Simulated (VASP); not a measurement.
# TiO2 (P1) in VASP: notebook, part 2 of 2

VASP 6.6.1. Earlier steps stand in the parts before.

## 4. Single point, PBE+D3(BJ) (the part above a cut slid along it)

Contents of INCAR:

```
PREC     = Accurate       # precision mode
ENCUT    = 600            # plane-wave cutoff, eV
EDIFF    = 1E-6           # SCF threshold, eV
ISMEAR   = 0              # smearing method
SIGMA    = 0.05           # smearing width, eV
LREAL    = False          # projectors in reciprocal space
LASPH    = True           # aspherical terms in the spheres
NELM     = 120            # most SCF steps
ALGO     = Normal         # electronic algorithm
ISIF     = 2              # what is computed and relaxed
LWAVE    = False          # write WAVECAR
LCHARG   = False          # write CHGCAR
GGA      = PE             # functional
IVDW     = 12             # dispersion correction
NBANDS   = 60             # bands
GGA_COMPAT= False
```

Contents of KPOINTS:

```
Automatic mesh
0
Gamma
  9 6 3
```

Contents of POSCAR:

```
TiO2
1.0
    1.4862023626     -2.5741780023      0.0000000000
    1.4862023626     -0.8580593341     -4.8692577686
    9.6603153568      4.4333065596     -1.6230859229
Ti O
4 8
Direct
   -0.1583416667     -0.3166833333      0.9500500000
    0.4666583333     -0.0666833333      0.2000500000
   -0.0750083333     -0.1500166667      0.4500500000
    0.3833250000     -0.2333500000      0.7000500000
    0.8839287469      0.1653735065      0.1001534995
    0.3422620803      0.0820401731      0.3501534995
    0.8005954136     -0.0012931602      0.6001534995
    0.2589287469     -0.0846264935      0.8501534995
    0.5910545864      0.7845931602      0.0499465005
    0.0493879197      0.7012598269      0.2999465005
    0.5077212531      0.6179264935      0.5499465005
   -0.0339454136      0.5345931602      0.7999465005
```

Potentials or basis: VASP PAW PBE potentials, release 64 (Ti_sv, O).

Started as:

```sh
$ cat potpaw_PBE.64/Ti_sv/POTCAR potpaw_PBE.64/O/POTCAR > POTCAR
$ mpirun -np 1 vasp_std > vasp.out
```

OUTCAR:

```text
PREC = Accurate
   ENCUT = 600
   EDIFF = 1E-6
   ISMEAR = 0
   LREAL = False
   LASPH = True
   NELM = 120
   ISIF = 2
   GGA = PE
   IVDW = 12
 IVDW          = 12

 ion  position               nearest neighbor table
   1  0.842  0.683  0.950-   9 1.41   8 1.97   8 1.97  12 1.97
   2  0.467  0.933  0.200-   5 1.97  10 1.97   5 1.97  10 1.97   6 1.97   9 1.97
   3  0.925  0.850  0.450-   6 1.97  11 1.97   6 1.97  11 1.97  10 1.97   7 1.97
   4  0.383  0.767  0.700-  12 1.97   7 1.97   7 1.97  12 1.97  11 1.97   8 1.97
   5  0.884  0.165  0.100-   2 1.97   2 1.97
   6  0.342  0.082  0.350-   3 1.97   3 1.97   2 1.97
   7  0.801  0.999  0.600-   4 1.97   4 1.97   3 1.97
   8  0.259  0.915  0.850-   1 1.97   1 1.97   4 1.97
   9  0.591  0.785  0.050-   1 1.41   2 1.97
  10  0.049  0.701  0.300-   2 1.97   2 1.97   3 1.97
  11  0.508  0.618  0.550-   3 1.97   3 1.97   4 1.97
  12  0.966  0.535  0.800-   4 1.97   4 1.97   1 1.97

  LATTYP: Found a triclinic cell.
 ALAT       =     2.9724047252
[... 219 lines left out ...]
      5     -31.3551      2.00000
      6     -30.4417      2.00000
[... 1501 lines left out ...]
     59       7.2327      0.00000
     60       7.5228      0.00000

 [... further k-points ...]

------------------------ aborting loop because EDIFF is reached ----------------------------------------

 Edisp (eV)   -2.41296

 E8    (eV) :    -0.9435

  FORCE on cell =-STRESS in cart. coord.  units (eV):
  Direction    XX          YY          ZZ          XY          YZ          ZX
  --------------------------------------------------------------------------------------
  -------------------------------------------------------------------------------------
  Total      15.07017    17.36417     4.85243    13.95736   -14.54268   -13.56963
  in kB     162.01654   186.67892    52.16755   150.05302  -156.34561  -145.88457
  external pressure =      133.62 kB  Pullay stress =        0.00 kB

 VOLUME and BASIS-vectors are now :
 -----------------------------------------------------------------------------
  energy-cutoff  :      600.00
  volume of cell :      149.03
      direct lattice vectors                 reciprocal lattice vectors
     1.486202363 -2.574178002  0.000000000     0.154196139 -0.299448341  0.099832692
     1.486202363 -0.858059334 -4.869257769    -0.028035662 -0.016186397 -0.211074835
     9.660315357  4.433306560 -1.623085923     0.084106985  0.048559191  0.017114176

 POSITION                                       TOTAL-FORCE (eV/Angst)
 -----------------------------------------------------------------------------------
     11.44420      1.45896     -4.86926       -11.768535    -16.470025      9.967875
      4.01319     -1.11522     -4.86926         0.189640      0.174953     -2.245371
      6.98560     -1.11522     -4.86926         0.275954      0.143780      0.053756
      8.47180      1.45896     -4.86926        -0.130969     -0.074658      0.583714
      2.52699     -1.97328     -0.96780         0.514421      0.154286     -1.032547
      4.01319      0.60090     -0.96780        -0.164678     -0.077831      0.023211
      8.47180     -0.25716     -5.83706        -0.086496     -0.061059     -0.125358
      9.95800      2.31702     -5.83706        -0.305101      0.286222      0.815278
      2.52699     -1.97328     -3.90145        13.229754     16.570221     -8.957386
      4.01319      0.60090     -3.90145        -0.232773     -0.150328      0.282294
      6.98560      0.60090     -3.90145        -0.180430     -0.080986      0.035963
      9.95800      0.60090     -3.90145        -1.340786     -0.414574      0.598572
 -----------------------------------------------------------------------------------
    total drift:                                0.000078      0.001202      0.000840

  FREE ENERGIE OF THE ION-ELECTRON SYSTEM (eV)
  ---------------------------------------------------
  free  energy   TOTEN  =      -103.3669153708 eV

  energy  without entropy=     -103.3669153708  energy(sigma->0) =     -103.36691537
```

OSZICAR:

```text
N       E                     dE             d eps       ncg     rms          rms(c)
DAV:   1     0.161820442248E+04    0.16182E+04   -0.52082E+04  9872   0.204E+03
DAV:   2     0.206806763610E+03   -0.14114E+04   -0.13418E+04  9992   0.611E+02
DAV:   3    -0.106463661059E+03   -0.31327E+03   -0.30221E+03 12772   0.251E+02
DAV:   4    -0.131826077107E+03   -0.25362E+02   -0.25266E+02 14728   0.774E+01
DAV:   5    -0.133463503157E+03   -0.16374E+01   -0.16361E+01 14964   0.161E+01    0.531E+01
DAV:   6    -0.103122955326E+03    0.30341E+02   -0.21736E+02 14140   0.101E+02    0.214E+01
DAV:   7    -0.102140093790E+03    0.98286E+00   -0.52475E+01 13704   0.442E+01    0.154E+01
DAV:   8    -0.101133011231E+03    0.10071E+01   -0.10789E+01 13912   0.241E+01    0.565E+00
DAV:   9    -0.101007301167E+03    0.12571E+00   -0.21053E+00 14312   0.999E+00    0.305E+00
DAV:  10    -0.100943597817E+03    0.63703E-01   -0.42770E-01 13716   0.511E+00    0.128E+00
DAV:  11    -0.100953280926E+03   -0.96831E-02   -0.65312E-02 12808   0.180E+00    0.326E-01
DAV:  12    -0.100953872360E+03   -0.59143E-03   -0.88242E-03 14656   0.728E-01    0.125E-01
DAV:  13    -0.100953852115E+03    0.20245E-04   -0.15629E-03 13648   0.372E-01    0.677E-02
DAV:  14    -0.100953922432E+03   -0.70316E-04   -0.35141E-04 14616   0.138E-01    0.437E-02
DAV:  15    -0.100953950009E+03   -0.27578E-04   -0.10622E-04 13968   0.744E-02    0.142E-02
DAV:  16    -0.100953957139E+03   -0.71294E-05   -0.26866E-05 14360   0.345E-02    0.717E-03
DAV:  17    -0.100953959701E+03   -0.25623E-05   -0.51582E-06  9304   0.167E-02    0.434E-03
DAV:  18    -0.100953960138E+03   -0.43726E-06   -0.12167E-06  6256   0.942E-03
   1 F= -.10336692E+03 E0= -.10336692E+03  d E =-.713599E-21
```

stdout:

```text
POSCAR found type information on POSCAR TiO
 POSCAR found :  2 types and      12 ions
 scaLAPACK will be used
 LDA part: xc-table for (Slater+PW92), standard interpolation
 POSCAR, INCAR and KPOINTS ok, starting setup
 FFT: planning ... GRIDC
 FFT: planning ... GRID_SOFT
 FFT: planning ... GRID
 WAVECAR not read
 entering main loop
```

Wall time 34 min (1 thread of Oxide Virtual Turin-like, shared host); peak memory 0.69 GiB.

Results:

- Free energy: -103.3669 eV
- Pressure: 13.4 GPa
- Largest force: 23.018 eV/Å
- Band gap on the k mesh: 2.41 eV (least direct gap 2.47 eV)
- Dispersion energy per atom: -0.201 eV

Forces in eV/Å, atoms in the order of the input:
```
Ti  -11.769 -16.470   9.968
Ti    0.190   0.175  -2.245
Ti    0.276   0.144   0.054
Ti   -0.131  -0.075   0.584
O     0.514   0.154  -1.033
O    -0.165  -0.078   0.023
O    -0.086  -0.061  -0.125
O    -0.305   0.286   0.815
O    13.230  16.570  -8.957
O    -0.233  -0.150   0.282
O    -0.180  -0.081   0.036
O    -1.341  -0.415   0.599
```

Caveat: the cell differs from its parent crystal (the part above a cut slid along it); atoms lie so close that the PAW spheres overlap strongly, which falsifies energies and pressures; the stress differs along the axes, from 5 to 19 GPa; forces of over 1 eV/Å act on the atoms, so gaps and moduli don't describe the material at rest. A k mesh can miss the band edges.

## 5. Single point, PBE+D3(BJ) (the part above a cut slid along it)

Contents of INCAR:

```
SYSTEM = TiO2
ALGO     = Normal         ! electronic algorithm
EDIFF    = 1E-6           ! SCF threshold, eV
ENCUT    = 600            ! plane-wave cutoff, eV
GGA      = PE             ! functional
GGA_COMPAT= .FALSE.      
ISIF     = 2              ! what is computed and relaxed
ISMEAR   = 0              ! smearing method
IVDW     = 12             ! dispersion correction
LASPH    = .TRUE.         ! aspherical terms in the spheres
LCHARG   = .FALSE.        ! write CHGCAR
LREAL    = .FALSE.        ! projectors in reciprocal space
LWAVE    = .FALSE.        ! write WAVECAR
NBANDS   = 60             ! bands
NELM     = 120            ! most SCF steps
PREC     = Accurate       ! precision mode
SIGMA    = 0.05           ! smearing width, eV
```

Contents of KPOINTS:

```
k-points
0
G
  9 6 3
  0 0 0
```

Contents of POSCAR:

```
TiO2
1.0
    1.4862023626     -2.5741780023      0.0000000000
    1.4862023626     -0.8580593341     -4.8692577686
    9.9080157506      4.2902966706     -2.4346288843
Ti O
4 8
Direct
   -0.1583416667     -0.4750250000      0.9500500000
    0.4666583333     -0.1000250000      0.2000500000
   -0.0750083333     -0.2250250000      0.4500500000
    0.3833250000     -0.3500250000      0.7000500000
    0.8839287469      0.1486812566      0.1001534995
    0.3422620803      0.0236812565      0.3501534995
    0.8005954136     -0.1013187435      0.6001534995
    0.2589287469     -0.2263187435      0.8501534995
    0.5910545864      0.7762687434      0.0499465005
    0.0493879197      0.6512687434      0.2999465005
    0.5077212531      0.5262687434      0.5499465005
   -0.0339454136      0.4012687434      0.7999465005
```

Started as:

```sh
$ cat potpaw_PBE.64/Ti_sv/POTCAR potpaw_PBE.64/O/POTCAR > POTCAR
$ mpirun -np 1 vasp_std > vasp.out
```

Wall time 31 min (1 thread of Oxide Virtual Turin-like, shared host); peak memory 0.69 GiB.

It converged, with:

```
Free energy                : -106.9002 eV
Pressure                   : -2.4 GPa
Largest force              : 4.092 eV/Å
Band gap on the k mesh     : 1.48 eV (least direct gap 1.55 eV)
Dispersion energy per atom : -0.201 eV
```

Forces on the atoms (eV/Å):
```
Ti   1.815  1.777 -3.208
Ti  -2.038 -1.185  1.913
Ti  -0.385 -0.226 -0.043
Ti  -0.547 -0.324  0.160
O   -0.597 -0.446 -2.441
O    0.284  0.157 -0.077
O    0.275  0.152 -0.088
O    0.355  0.306  1.751
O    0.479 -0.441  2.214
O    0.091  0.008 -0.264
O    0.135  0.089  0.083
O    0.132  0.133  0.001
```

Stress tensor (GPa, compression positive):
```
-1.97 -5.48  0.53
-5.48  1.38  0.78
 0.53  0.78 -6.59
```

Levels at points of the mesh, in eV from the valence-band top:
```tsv
k point	band 44	band 45	band 46	band 47	band 48	band 49	band 50	band 51	band 52	band 53
(0.00, 0.00, 0.00)	-1.25	-1.10	-0.88	-0.18	-0.09	1.59	1.74	1.82	2.04	2.40
(0.00, 0.50, 0.00)	-1.53	-1.49	-1.15	-0.70	-0.04	1.52	1.76	1.84	1.96	2.24
```

Caveat: the cell differs from its parent crystal (the part above a cut slid along it); the stress differs along the axes, from -7 to 1 GPa; forces of over 1 eV/Å act on the atoms, so gaps and moduli don't describe the material at rest. A k mesh can miss the band edges.

## 6. The runs side by side

| cell | gap on the mesh (eV) | pressure (GPa) | largest force (eV/Å) |
| --- | --- | --- | --- |
| a = 2.972, b = 5.163, c = 10.498 Å, angles 75.0, 85.9, 73.3°, 12 atoms | 2.27 | 28.3 | 57.93 |
| a = 2.972, b = 5.163, c = 12.048 Å, angles 57.7, 76.9, 73.3°, 12 atoms | 1.30 | -0.3 | 2.96 |
| a = 2.972, b = 5.163, c = 10.752 Å, angles 70.6, 84.7, 73.3°, 12 atoms | 2.41 | 13.4 | 23.02 |
| a = 2.972, b = 5.163, c = 11.068 Å, angles 66.4, 83.6, 73.3°, 12 atoms | 1.48 | -2.4 | 4.09 |

Alike in all rows: task single point; level PBE+D3(BJ); potentials or basis VASP PAW PBE potentials, release 64 (Ti_sv, O); no spin polarisation; k mesh 9 × 6 × 3; cutoff (eV) 600; smearing gaussian 0.05 eV.

Caveats: forces of over 1 eV/Å act on the atoms, so gaps and moduli don't describe the material at rest; atoms lie so close that the PAW spheres overlap strongly, which falsifies energies and pressures (at least some runs); the stress differs along the axes, from 2 to 69 GPa (at least some runs); the stress differs along the axes, from -5 to 3 GPa (at least some runs); the stress differs along the axes, from 5 to 19 GPa (at least some runs); the stress differs along the axes, from -7 to 1 GPa (at least some runs).

Absolute energies hang on the potentials; compare differences alone.
